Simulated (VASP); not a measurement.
# Zn (Fm-3m) in VASP: relaxation of cell and atoms with PBE

Aim: the relaxation of cell and atoms of Zn with PBE.

All numbers are computed with VASP 6.6.1; they aren't measurements. Logs are shortened: lines on timing, memory, paths and dates and some standing lists are left out, and cuts for length are marked.

## Step 1: The cell of the first run

Symmetry: Fm-3m, No. 225, cubic system. Conventional cell: a = 3.928 Å, b = 3.928 Å, c = 3.928 Å, α = 90.00°, β = 90.00°, γ = 90.00°. Within 3.7 Å of Zn (site symmetry m-3m) lie 12 Zn at 2.78 Å.

This isn't the form of Zn at room conditions, which is hcp.

## Step 2: Relaxation of cell and atoms, PBE

File INCAR:

```
SYSTEM = Zn
ALGO = Normal
EDIFF = 1E-7
EDIFFG = -0.005
ENCUT = 500
GGA = PE
GGA_COMPAT = .False.
IBRION = 2
ISIF = 3
ISMEAR = -1
LASPH = .True.
LCHARG = .False.
LREAL = .False.
LWAVE = .False.
NELM = 120
NELMIN = 4
NSW = 60
PREC = Accurate
SIGMA = 0.1
```

File KPOINTS:

```
k-points
0
Gamma
  17 17 17
  0 0 0
```

File POSCAR:

```
Zn
1.0
    0.0000000000      1.9641097993      1.9641097993
    1.9641097993      0.0000000000      1.9641097993
    1.9641097993      1.9641097993      0.0000000000
Zn
1
Direct
    0.0000000000      0.0000000000      0.0000000000
```

Potentials or basis: VASP PAW PBE potentials, release 64 (Zn).

Started as:

```bash
$ cat potpaw_PBE.64/Zn/POTCAR > POTCAR
$ mpirun -np 1 vasp_std > vasp.out
```

OUTCAR:

```text
SYSTEM = Zn
   EDIFF = 1E-7
   EDIFFG = -0.005
   ENCUT = 500
   GGA = PE
   IBRION = 2
   ISIF = 3
   ISMEAR = -1
   LASPH = .True.
   LREAL = .False.
   NELM = 120
   NELMIN = 4
   NSW = 60
   PREC = Accurate

 ion  position               nearest neighbor table
   1  0.000  0.000  0.000-

  LATTYP: Found a face centered cubic cell.
 ALAT       =     3.9282195986

  Lattice vectors:

 A1 = (   0.0000000000,   1.9641097993,   1.9641097993)
 A2 = (   1.9641097993,   0.0000000000,   1.9641097993)
 A3 = (   1.9641097993,   1.9641097993,   0.0000000000)

Analysis of symmetry for initial positions (statically):
=====================================================================
 Subroutine PRICEL returns:
 Original cell was already a primitive cell.

 Routine SETGRP: Setting up the symmetry group for a
 face centered cubic supercell.

 Subroutine GETGRP returns: Found 48 space group operations
 (whereof 48 operations were pure point group operations)
 out of a pool of 48 trial point group operations.

The static configuration has the point symmetry O_h .

Analysis of symmetry for dynamics (positions and initial velocities):
=====================================================================
 Subroutine PRICEL returns:
 Original cell was already a primitive cell.

 Routine SETGRP: Setting up the symmetry group for a
 face centered cubic supercell.

 Subroutine GETGRP returns: Found 48 space group operations
 (whereof 48 operations were pure point group operations)
 out of a pool of 48 trial point group operations.

The dynamic configuration has the point symmetry O_h .

 Subroutine INISYM returns: Found 48 space group operations
 (whereof 48 operations are pure point group operations),
 and found     1 'primitive' translations

----------------------------------------------------------------------------------------

                                     Primitive cell

  volume of cell :      15.1540

  direct lattice vectors                    reciprocal lattice vectors
     0.000000000  1.964109799  1.964109799    -0.254568253  0.254568253  0.254568253
     1.964109799  0.000000000  1.964109799     0.254568253 -0.254568253  0.254568253
     1.964109799  1.964109799  0.000000000     0.254568253  0.254568253 -0.254568253

  length of vectors
     2.777670716  2.777670716  2.777670716     0.440925148  0.440925148  0.440925148
[... 138 lines left out ...]

 VOLUME and BASIS-vectors are now :
 -----------------------------------------------------------------------------
  energy-cutoff  :      500.00
  volume of cell :       15.15
      direct lattice vectors                 reciprocal lattice vectors
     0.000000000  1.964109799  1.964109799    -0.254568253  0.254568253  0.254568253
     1.964109799  0.000000000  1.964109799     0.254568253 -0.254568253  0.254568253
     1.964109799  1.964109799  0.000000000     0.254568253  0.254568253 -0.254568253

 POSITION                                       TOTAL-FORCE (eV/Angst)
 -----------------------------------------------------------------------------------
      0.00000      0.00000      0.00000        -0.000000      0.000000     -0.000000
 -----------------------------------------------------------------------------------
    total drift:                                0.000000      0.000000      0.000000

  FREE ENERGIE OF THE ION-ELECTRON SYSTEM (eV)
  ---------------------------------------------------
  free  energy   TOTEN  =        -1.0917068395 eV

  energy  without entropy=       -1.0817936265  energy(sigma->0) =       -1.08675023

--------------------------------------- Ionic step        2  -------------------------------------------

 number of electron      11.9999992 magnetization

 Free energy of the ion-electron system (eV)
  ---------------------------------------------------
  ext. energy  EPLUGINS =         0.00000000
  ---------------------------------------------------
  free energy    TOTEN  =        -1.09181931 eV

  energy without entropy =       -1.08190846  energy(sigma->0) =       -1.08686389

 E-fermi :   3.0385     XC(G=0): -11.5516

 val. band max:        3.0290298046   @ k =  -0.3529   0.2941   0.1176
 cond. band min:       3.1004322329   @ k =  -0.4118   0.3529   0.0000
 fundamental gap:      0.0714024283
 Fermi energy:         3.0384830208

 k-point     1 :       0.0000    0.0000    0.0000
  band No.  band energies     occupation
      1      -7.2662      2.00000
      2      -4.5564      2.00000
      3      -4.5564      2.00000
      4      -4.5564      2.00000
      5      -4.1803      2.00000
      6      -4.1803      2.00000
      7      21.2535      0.00000
      8      21.2535      0.00000
      9      21.2535      0.00000
     10      21.9062      0.00000
[... 287 lines left out ...]
 k-point    24 :      -0.1176    0.0588    0.0000
  band No.  band energies     occupation
      1      -6.6211      2.00000
      2      -4.6085      2.00000
      3      -4.4934      2.00000
      4      -4.4820      2.00000
      5      -4.2228      2.00000
      6      -4.1552      2.00000
      7      15.6310      0.00000
      8      17.7590      0.00000
      9      21.4021      0.00000
     10      22.1557      0.00000

 [... further k-points ...]

------------------------ aborting loop because EDIFF is reached ----------------------------------------

  FORCE on cell =-STRESS in cart. coord.  units (eV):
  Direction    XX          YY          ZZ          XY          YZ          ZX
  --------------------------------------------------------------------------------------
  -------------------------------------------------------------------------------------
  Total        0.0013452      0.0013452      0.0013452      0.0000000     -0.0000000      0.0000000
  in kB        0.1413974      0.1413974      0.1413974      0.0000000     -0.0000000      0.0000000
  external PRESSURE =       0.1413974 kB  Pullay stress =       0.0000000 kB

 VOLUME and BASIS-vectors are now :
 -----------------------------------------------------------------------------
  energy-cutoff  :      500.00
  volume of cell :       15.24
      direct lattice vectors                 reciprocal lattice vectors
     0.000000000  1.967912205  1.967912205    -0.254076375  0.254076375  0.254076375
     1.967912205 -0.000000000  1.967912205     0.254076375 -0.254076375  0.254076375
     1.967912205  1.967912205  0.000000000     0.254076375  0.254076375 -0.254076375

 POSITION                                       TOTAL-FORCE (eV/Angst)
 -----------------------------------------------------------------------------------
      3.93582      1.96791      1.96791         0.000000      0.000000      0.000000
 -----------------------------------------------------------------------------------
    total drift:                               -0.000000     -0.000000     -0.000000

  FREE ENERGIE OF THE ION-ELECTRON SYSTEM (eV)
  ---------------------------------------------------
  free  energy   TOTEN  =        -1.0918193131 eV

  energy  without entropy=       -1.0819084644  energy(sigma->0) =       -1.08686389

 reached required accuracy - stopping structural energy minimisation
```

OSZICAR:

```text
N       E                     dE             d eps       ncg     rms          rms(c)
DAV:   1     0.337100328091E+02    0.33710E+02   -0.67441E+03  3356   0.184E+03
DAV:   2    -0.615469958831E+00   -0.34326E+02   -0.33265E+02  3346   0.200E+02
DAV:   3    -0.118960260119E+01   -0.57413E+00   -0.57355E+00  3850   0.291E+01
[... 13 lines left out ...]
DAV:   3    -0.109202525334E+01    0.48909E-03   -0.26598E-04  3612   0.303E-01    0.970E-02
DAV:   4    -0.109181792152E+01    0.20733E-03   -0.68777E-05  4512   0.133E-01    0.296E-03
DAV:   5    -0.109181889311E+01   -0.97160E-06   -0.20283E-06  3380   0.139E-02    0.129E-03
DAV:   6    -0.109181933770E+01   -0.44458E-06   -0.37257E-08  1854   0.310E-03    0.262E-04
DAV:   7    -0.109181931313E+01    0.24564E-07   -0.13622E-08  1664   0.145E-03
   2 F= -.10918193E+01 E0= -.10868639E+01  d E =-.112474E-03
```

CONTCAR:

```text
Zn
   1.00000000000000
     0.0000000000000000    1.9679122053915461    1.9679122053915461
     1.9679122053915461   -0.0000000000000000    1.9679122053915461
     1.9679122053915461    1.9679122053915461    0.0000000000000000
  Zn
     1
Direct
     0.0000000000000000    1.0000000000000000    1.0000000000000000

  0.00000000E+00  0.00000000E+00  0.00000000E+00
```

Run time: 25 s. Hardware: 1 thread of Intel Xeon (Emerald Rapids), shared host; peak memory 0.14 GiB.

What came out:

```yaml
Free_energy: -1.0918 eV
Relaxed_volume: 15.24 Å³/atom
Relaxed_cell: a = 2.783 Å, b = 2.783 Å, c = 2.783 Å, α = 60.00°, β = 60.00°, γ = 60.00°
Space_group_after_relaxing_to_0.1_Å: Fm-3m (No. 225)
Energy_gained_by_relaxing: 0.1 meV/atom
Ionic_steps: 2
Pressure_after_relaxing: 0.0 GPa
Band_gap_on_the_k_mesh: zero (bands 6 and 7 overlap by 2.61 eV)
```

Step by step:
```csv
step,energy change (eV),largest force (eV/Å),pressure (GPa),volume (Å³)
1,0.0000,0.0000,0.42,15.15
2,-0.0001,0.0000,0.01,15.24
```

Final structure:
```cif
data_structure
_symmetry_space_group_name_H-M 'P 1'
_symmetry_Int_Tables_number 1
_cell_length_a 2.7830
_cell_length_b 2.7830
_cell_length_c 2.7830
_cell_angle_alpha 60.000
_cell_angle_beta 60.000
_cell_angle_gamma 60.000
_cell_volume 15.24
loop_
_atom_site_label
_atom_site_type_symbol
_atom_site_fract_x
_atom_site_fract_y
_atom_site_fract_z
_atom_site_occupancy
Zn1 Zn 0.00000 0.00000 0.00000 1
```

Levels at points of the mesh, in eV from the Fermi level:
```
           k point  band 3  band 4  band 5  band 6  band 7  band 8  band 9  band 10
(0.00, 0.00, 0.00)   -7.59   -7.59   -7.22   -7.22   18.22   18.22   18.22    18.87
```

The gap in the log of VASP goes by the Fermi energy; the results here count the filled bands.